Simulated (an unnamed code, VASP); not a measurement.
**C: VASP beside the unnamed code**

Contents of INCAR:

```
SYSTEM = C
PREC = Accurate
ENCUT = 520
EDIFF = 1E-6
ISMEAR = 0
SIGMA = 0.15
LREAL = .False.
LASPH = .True.
NELM = 80
ALGO = Normal
ISIF = 2
LWAVE = .False.
LCHARG = .True.
GGA = PS
LELF = .True.
LVHAR = .True.
NBANDS = 16
```

File KPOINTS:

```
regular mesh
0
Gamma
  18 18 6
  0 0 0
```

The input POSCAR:

```
C
1.0
    1.1434113954     -1.9800490057      0.0000000000
    1.1434113954      1.9800490057      0.0000000000
    0.0000000000      0.0000000000      7.3778182888
C
4
Direct
    0.0833216498      0.9166783502      0.7498439858
    0.5833216498      0.4166783502      0.2501560142
    0.9166783502      0.0833216498      0.2501560142
    0.4166783502      0.5833216498      0.7498439858
```

Input for the unnamed code:

```yaml
crystal:
  lattice:
    - [1.1434113954, -1.9800490057, 0.0]
    - [1.1434113954, 1.9800490057, 0.0]
    - [0.0, 0.0, 7.3778182888]
  atoms:
    - { symbol: C, position: [0.0833216498, 0.9166783502, 0.7498439858] }
    - { symbol: C, position: [0.5833216498, 0.4166783502, 0.2501560142] }
    - { symbol: C, position: [0.9166783502, 0.0833216498, 0.2501560142] }
    - { symbol: C, position: [0.4166783502, 0.5833216498, 0.7498439858] }
basis:
  ecutwfc: 520.0
kpoints:
  mp_grid: { grid: [18, 18, 6] }
hamiltonian:
  xc: pbesol
  pseudopotentials: { kind: paw, paw: { folder: soft_1 } }
scf:
  occupations: { method: gaussian, width: 0.15 }
output:
  forces: true
  stress: true
  eigenvalues: true
```

Change from the starting cell: normal strain along x -0.0700, normal strain along y -0.0700.

Alike in both runs: task single point; functional PBEsol; k mesh 18 × 18 × 6; occupations gaussian, width 0.15 eV; no spin polarisation.

```csv
,VASP,unnamed code
version,VASP 6.6.1,unnamed code
potentials or method,"VASP PAW PBE potentials, release 64 (C)","scalar-relativistic, plane waves, PAW"
plane-wave cutoff (eV),520,520
valence electrons in the cell,16,16
```

The unnamed code gave:

* gap on the k mesh at the Fermi level (eV): none
* pressure (GPa): 75.5
* traceless stress, the component that is largest in VASP (GPa): -75.63

Task: What did VASP give for the same quantities?

Result: gap on the k mesh at the Fermi level (eV): none; pressure (GPa): 76.3; traceless stress, the component that is largest in VASP (GPa): -76.55.

VASP's potentials were made for PBE, not for PBEsol, and the unnamed code warns of the same on its side. A gap of «none» marks a metal or a gap that the smearing closes. Both programs put the cell under a high pressure, so it lies far from rest at this level. With one functional, cell and mesh, what is left measures potentials, basis and numerics.

Noted on VASP's run: the cell as given lies far from equilibrium.

How long it took:

|  | VASP | unnamed code |
| --- | --- | --- |
| wall time | not given | 11 s |
| run on | 1 core | 2 threads |
| processor | Intel Xeon Platinum 8488C (Sapphire Rapids) | Arm Neoverse N1 |
| launch command | `mpirun -np 1 vasp_std > vasp.out` | `dft run input.yaml --threads 2 --pin off --max-ram 4096MiB --backend cpu --events-out ev --progress --plain --runs-dir out` |

Each run was timed once on a shared host, so it is rough. A run may also have computed things that aren't shown. The unnamed code was a development build. These times show the scale of the cost.
